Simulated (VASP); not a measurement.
# CdTe in VASP: notebook

Runs on CdTe. Level: HSE06. Tasks: single point.

All numbers are computed with VASP 6.6.1; they aren't measurements. Logs are shortened: lines on timing, memory, paths and dates and some standing lists are left out, and cuts for length are marked.

### 1 The cell of the first run

Symmetry: R3m, No. 160, trigonal system. The conventional cell has a = 4.615 Å, b = 4.615 Å, c = 11.403 Å, α = 90.00°, β = 90.00°, γ = 120.00°. Within 3.7 Å of Cd (site symmetry 3m) lie 4 Te at 2.83 to 2.84 Å. Within 3.7 Å of Te (site symmetry 3m) lie 4 Cd at 2.83 to 2.84 Å.

### 2 Single point, HSE06 (epitaxial 111 strain -0.5%)

POSCAR reads:

```
CdTe
1.0
    0.0188925545      3.2824478948      3.2824478948
    3.2824478948      0.0188925545      3.2824478948
    3.2824478948      3.2824478948      0.0188925545
Cd Te
1 1
Direct
    0.0005719594      0.0005719594      0.0005719594
    0.2494280406      0.2494280406      0.2494280406
```

INCAR.step1 reads:

```
  PREC = Accurate
  ENCUT = 520
  EDIFF = 1E-5
  ISMEAR = 0
  SIGMA = 0.01
  LREAL = False
  LASPH = True
  NELM = 80
  ALGO = Normal
  ISIF = 2
  LWAVE = True
  LCHARG = False
  GGA = PE
  NBANDS = 16
```

INCAR.step2 reads:

```
  PREC = Accurate
  ENCUT = 520
  EDIFF = 1E-7
  ISMEAR = 0
  SIGMA = 0.01
  LREAL = False
  LASPH = True
  NELM = 80
  ALGO = Normal
  ISIF = 2
  LWAVE = False
  LCHARG = False
  GGA = PE
  LHFCALC = True
  HFSCREEN = 0.2079
  PRECFOCK = Normal
  ISTART = 1
  NBANDS = 16
```

KPOINTS reads:

```
regular mesh
0
Gamma
  4 4 4
```

Potentials or basis: VASP PAW PBE potentials, release 64 (Cd, Te).

Command:

```bash
cat potpaw_PBE.64/Cd/POTCAR potpaw_PBE.64/Te/POTCAR > POTCAR
cp INCAR.step1 INCAR
mpirun -np 1 vasp_std > vasp.out
cp INCAR.step2 INCAR
mpirun -np 1 vasp_std > vasp.out
```

OUTCAR:

```text
PREC = Accurate
   ENCUT = 520
   EDIFF = 1E-7
   ISMEAR = 0
   LREAL = False
   LASPH = True
   NELM = 80
   ISIF = 2
   GGA = PE
   LHFCALC = True
   HFSCREEN = 0.2079
   PRECFOCK = Normal
   ISTART = 1

 ion  position               nearest neighbor table
   1  0.001  0.001  0.001-   2 2.83   2 2.83   2 2.83   2 2.84
   2  0.249  0.249  0.249-   1 2.83   1 2.83   1 2.83   1 2.84

  LATTYP: Found a trigonal (rhomboedric) cell.
 ALAT       =     4.6421207753
 COS(alpha) =     0.5057472527

  Lattice vectors:

 A1 = (   0.0188925545,   3.2824478948,   3.2824478948)
 A2 = (   3.2824478948,   0.0188925545,   3.2824478948)
 A3 = (   3.2824478948,   3.2824478948,   0.0188925545)

Analysis of symmetry for initial positions (statically):
=====================================================================
 Subroutine PRICEL returns:
 Original cell was already a primitive cell.

 Routine SETGRP: Setting up the symmetry group for a
 trigonal (rhombohedral) supercell.

 Subroutine GETGRP returns: Found  6 space group operations
 (whereof  6 operations were pure point group operations)
 out of a pool of 12 trial point group operations.

The static configuration has the point symmetry C_3v.

Analysis of symmetry for dynamics (positions and initial velocities):
=====================================================================
 Subroutine PRICEL returns:
 Original cell was already a primitive cell.

 Routine SETGRP: Setting up the symmetry group for a
 trigonal (rhombohedral) supercell.

 Subroutine GETGRP returns: Found  6 space group operations
 (whereof  6 operations were pure point group operations)
 out of a pool of 12 trial point group operations.

The dynamic configuration has the point symmetry C_3v.

 Subroutine INISYM returns: Found  6 space group operations
 (whereof  6 operations are pure point group operations),
 and found     1 'primitive' translations

----------------------------------------------------------------------------------------

                                     Primitive cell

  volume of cell :      70.1226

  direct lattice vectors                    reciprocal lattice vectors
     0.018892554  3.282447895  3.282447895    -0.153646783  0.152767510  0.152767510
     3.282447895  0.018892554  3.282447895     0.152767510 -0.153646783  0.152767510
[... 79 lines left out ...]
   ISIF   =      2    stress and relaxation
   ISYM   =      3    0-nonsym 1-usesym 2-fastsym
   POTIM  = 0.5000    time-step for ionic-motion
   TEBEG  =    0.0;   TEEND  =   0.0 temperature during run
   PSTRESS=    0.0 pullay stress
   NELECT =      18.0000    total number of electrons
   NUPDOWN=      -1.0000    fix difference up-down
   EMIN   =  10.00;   EMAX   =-10.00  energy-range for DOS
   EFERMI =   0.00;   METHOD = LEGACY
   ISMEAR =     0;   SIGMA  =   0.01  broadening in eV -4-tet -1-fermi 0-gaus
   EFERMI_NEDOS =   21; number of points for ismear=-14 and -15
   IALGO  =     38    algorithm
   IMIX   =      1    mixing-type and parameters
     AMIX     =   0.40;   BMIX     =  1.00
     AMIX_MAG =   1.60;   BMIX_MAG =  1.00
  volume/ion in A,a.u.               =      35.06       236.61
  Fermi-wavevector in a.u.,A,eV,Ry     =   1.040430  1.966128 14.728246  1.082496
  Thomas-Fermi vector in A             =   2.175006
   LORBIT       =      0    0 simple, 1 ext, 2 COOP (PROOUT), +10 PAW based schemes
   GGA     = PE    functional components
   LHFCALC =     T    Hartree Fock is set to
   PRECFOCK=normal    Normal, Fast or Accurate (Low or Medium for compatibility)
   ENCUT4O =  -1.0   cutoff for four orbital integrals eV
   NKREDX  =     1    reduce k-point grid by
   NKREDY  =     1    reduce k-point grid by
   NKREDZ  =     1    reduce k-point grid by
   AEXX    =    0.2500 exact exchange contribution
   HFSCREEN=    0.2079 screening length (either q_TF or 0.3 A-1)
   HFSCREENC=   0.2079 screening length for correlation (either q_TF or 0.3 A-1)
   ENCUTFOCK=  -1.0 apply spherical cutoff to Coloumb kernel
   IVDW    =     0    specifies the selected vdW correction
   LEPSILON=     F    determine dielectric tensor
   LRPA    =     F    only Hartree local field effects (RPA)
 non-spin polarized calculation
 Gauss-broadening in eV      SIGMA  =   0.01
  energy-cutoff  :      520.00
  volume of cell :       70.12
 maximum number of plane-waves:      1905
 NGX is ok and might be reduce to    36
  NGX = 28; NGY = 28; NGZ = 28

 number of electron      18.0000003 magnetization

 Free energy of the ion-electron system (eV)
  ---------------------------------------------------
  ext. energy  EPLUGINS =         0.00000000
  ---------------------------------------------------
  free energy    TOTEN  =        -5.99267832 eV

  energy without entropy =       -5.99267832  energy(sigma->0) =       -5.99267832

 E-fermi :   1.7080     XC(G=0):  -7.0548

 val. band max:        1.5997215373   @ k =   0.0000   0.0000   0.0000
 cond. band min:       3.0481588374   @ k =   0.0000   0.0000   0.0000
 fundamental gap:      1.4484373001
 Fermi energy:         1.7080094347

 k-point     1 :       0.0000    0.0000    0.0000
  band No.  band energies     occupation
      1     -10.3670      2.00000
      2      -7.9276      2.00000
      3      -7.9268      2.00000
      4      -7.9268      2.00000
      5      -7.6856      2.00000
      6      -7.6856      2.00000
[... 224 lines left out ...]
      3      -7.8696      2.00000
      4      -7.6794      2.00000
      5      -7.6794      2.00000
      6      -7.2735      2.00000
[... 8 lines left out ...]
     15      12.8943      0.00000
     16      12.8943      0.00000

------------------------ aborting loop because EDIFF is reached ----------------------------------------

  FORCE on cell =-STRESS in cart. coord.  units (eV):
  Direction    XX          YY          ZZ          XY          YZ          ZX
  --------------------------------------------------------------------------------------
  -------------------------------------------------------------------------------------
  Total        0.2215437      0.2215437      0.2215437     -0.0510179     -0.0510179     -0.0510179
  in kB        5.0618842      5.0618842      5.0618842     -1.1656690     -1.1656690     -1.1656690
  external PRESSURE =       5.0618842 kB  Pullay stress =       0.0000000 kB

 VOLUME and BASIS-vectors are now :
 -----------------------------------------------------------------------------
  energy-cutoff  :      520.00
  volume of cell :       70.12
      direct lattice vectors                 reciprocal lattice vectors
     0.018892554  3.282447895  3.282447895    -0.153646783  0.152767510  0.152767510
     3.282447895  0.018892554  3.282447895     0.152767510 -0.153646783  0.152767510
     3.282447895  3.282447895  0.018892554     0.152767510  0.152767510 -0.153646783

 POSITION                                       TOTAL-FORCE (eV/Angst)
 -----------------------------------------------------------------------------------
      0.00377      0.00377      0.00377        -0.001261     -0.001261     -0.001261
      1.64218      1.64218      1.64218         0.001261      0.001261      0.001261
 -----------------------------------------------------------------------------------
    total drift:                               -0.000203     -0.000202     -0.000204

  FREE ENERGIE OF THE ION-ELECTRON SYSTEM (eV)
  ---------------------------------------------------
  free  energy   TOTEN  =        -5.9926783158 eV

  energy  without entropy=       -5.9926783158  energy(sigma->0) =       -5.99267832
```

It took 26 min on 1 thread of Intel Xeon Platinum 8488C (Sapphire Rapids), shared host; peak memory 0.33 GiB.

Results:

```
Free energy            : -5.9927 eV
Pressure               : 0.5 GPa
Band gap on the k mesh : 1.45 eV
```

Forces in eV/Å, atoms in the order of the input:
```
Cd  -0.001 -0.001 -0.001
Te   0.001  0.001  0.001
```

Levels at points of the mesh, in eV from the valence-band top:
```csv
k point,band 7,band 8,band 9,band 10,band 11,band 12
"(0.00, 0.00, 0.00)",-0.05,0.00,0.00,1.45,5.42,5.50
"(0.50, 0.00, 0.00)",-4.56,-0.82,-0.79,2.55,6.03,6.04
"(0.50, 0.50, 0.00)",-4.46,-1.93,-1.88,3.31,3.47,9.78
"(0.50, 0.50, 0.50)",-4.59,-0.77,-0.77,2.63,6.08,6.08
```

Caveat: the cell differs from its parent crystal (epitaxial 111 strain -0.5%); the PAW data sets were made with another functional, which shifts forces and pressure a little; spin-orbit coupling is left out, which moves the levels of the heavy elements.

### 3 Single point, HSE06 (uniaxial z strain +0.5%)

POSCAR reads:

```
CdTe
1.0
    0.0000000000      3.2799551159      3.2963548915
    3.2799551159      0.0000000000      3.2963548915
    3.2799551159      3.2799551159      0.0000000000
Cd Te
1 1
Direct
    0.0000000000      0.0000000000      0.0000000000
    0.2500000000      0.2500000000      0.2500000000
```

INCAR.step1 reads:

```
PREC = Accurate
ENCUT = 520
EDIFF = 1E-5
ISMEAR = 0
SIGMA = 0.01
LREAL = False
LASPH = True
NELM = 100
ALGO = Normal
ISIF = 2
LWAVE = True
LCHARG = False
NBANDS = 16
GGA = PE
```

INCAR.step2 reads:

```
PREC = Accurate
ENCUT = 520
EDIFF = 1E-7
ISMEAR = 0
SIGMA = 0.01
LREAL = False
LASPH = True
NELM = 100
ALGO = Normal
ISIF = 2
LWAVE = False
LCHARG = False
GGA = PE
LHFCALC = True
HFSCREEN = 0.2079
PRECFOCK = Normal
NBANDS = 16
ISTART = 1
```

KPOINTS reads:

```
Automatic mesh
0
Gamma
  4 4 4
```

Potentials or basis: VASP PAW PBE potentials, release 64 (Cd, Te).

Command:

```bash
cat potpaw_PBE.64/Cd/POTCAR potpaw_PBE.64/Te/POTCAR > POTCAR
cp INCAR.step1 INCAR
mpirun -np 1 vasp_std > vasp.out
cp INCAR.step2 INCAR
mpirun -np 1 vasp_std > vasp.out
```

Run time: 22 min. Hardware: 1 thread of Intel Xeon Platinum 8488C (Sapphire Rapids), shared host; peak memory 0.33 GiB.

It converged, with:

* Free energy: -5.9945 eV
* Pressure: 0.0 GPa
* Band gap on the k mesh: 1.42 eV

Stress tensor (GPa, compression positive):
```
 0.07  0.00  0.00
 0.00  0.07  0.00
 0.00  0.00 -0.02
```

Levels at points of the mesh, in eV from the valence-band top:
| k point | band 6 | band 7 | band 8 | band 9 | band 10 | band 11 | band 12 | band 13 |
| --- | --- | --- | --- | --- | --- | --- | --- | --- |
| (0.00, 0.00, 0.00) | -9.25 | -0.02 | 0.00 | 0.00 | 1.42 | 5.48 | 5.48 | 5.49 |
| (0.50, 0.00, 0.00) | -8.84 | -4.49 | -0.78 | -0.76 | 2.56 | 6.04 | 6.07 | 7.93 |
| (0.50, 0.50, 0.00) | -8.67 | -4.41 | -1.84 | -1.84 | 3.36 | 3.49 | 9.71 | 10.14 |
| (0.50, 0.00, 0.50) | -8.66 | -4.39 | -1.87 | -1.86 | 3.35 | 3.45 | 9.74 | 10.12 |

Caveat: the cell differs from its parent crystal (uniaxial z strain +0.5%); the PAW data sets were made with another functional, which shifts forces and pressure a little; spin-orbit coupling is left out, which moves the levels of the heavy elements.
